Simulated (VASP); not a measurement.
BP: single point with PBE

Crystal: BP.

```
B P
1.0
     0.00000    2.26900    2.26900
     2.26900    0.00000    2.26900
     2.26900    2.26900    0.00000
B P
1 1
Direct
  0.00000 0.00000 0.00000
  0.25000 0.25000 0.25000
```

```
Program             : VASP 6.6.1
Task                : single point
Functional          : PBE
Potentials or basis : VASP PAW PBE potentials, release 64 (B, P)
Cutoff              : 500 eV
k mesh              : 4 × 4 × 4
Occupations         : gaussian, width 0.01 eV
Spin                : no spin polarisation
```

```json
{"Pressure": "2.0 GPa", "Band gap on the k mesh": "1.31 eV (least direct gap 3.38 eV)"}
```

Levels at points of the mesh, in eV from the valence-band top:
```tsv
k point	band 1	band 2	band 3	band 4	band 5	band 6	band 7	band 8	band 9
(0.00, 0.00, 0.00)	-15.47	0.00	0.00	0.00	3.38	3.38	3.38	7.38	11.50
(0.50, 0.00, 0.00)	-12.15	-9.05	-1.76	-1.76	3.77	4.69	4.69	10.11	14.61
(0.50, 0.50, 0.00)	-10.62	-8.59	-4.12	-4.12	1.31	1.64	12.12	12.12	15.24
```

Wall time 4.2 s on 1 thread of Intel Xeon 8481C, with other jobs on the host, peak memory 0.13 GiB.

Caveat: the k points lie up to 0.60 Å⁻¹ apart. A k mesh can miss the band edges.
